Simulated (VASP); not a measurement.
Input of a VASP 6.6.1 run:

Contents of INCAR:

```
PREC = Accurate
ENCUT = 600
EDIFF = 1E-6
ISMEAR = 0
SIGMA = 0.1
LREAL = F
LASPH = T
NELM = 200
ALGO = Normal
ISIF = 2
LWAVE = F
LCHARG = F
ISPIN = 2
MAGMOM = 2.25
LORBIT = 11
LMAXMIX = 4
GGA = PE
IVDW = 12
NBANDS = 14
GGA_COMPAT = F
```

The input KPOINTS:

```
regular mesh
0
Gamma
  20 20 20
```

Contents of POSCAR:

```
Fe
1.0
   -1.4022556232      1.4022556232      1.4022556232
    1.4022556232     -1.4022556232      1.4022556232
    1.4022556232      1.4022556232     -1.4022556232
Fe
1
Direct
    0.0000000000      0.0000000000      0.0000000000
```

Potentials or basis: VASP PAW PBE potentials, release 64 (Fe).

The run is started by

```console
$ cat potpaw_PBE.64/Fe/POTCAR > POTCAR
$ mpirun -np 1 vasp_std > vasp.out
```

Estimate the net moment.

2.12 μB per cell.

Estimate the site moments.

Fe +2.12 μB.

Cost: the PBE+D3(BJ) single point behind this took 67 s on one MPI rank of Intel Xeon 8481C. The host was shared, so the time is rough.
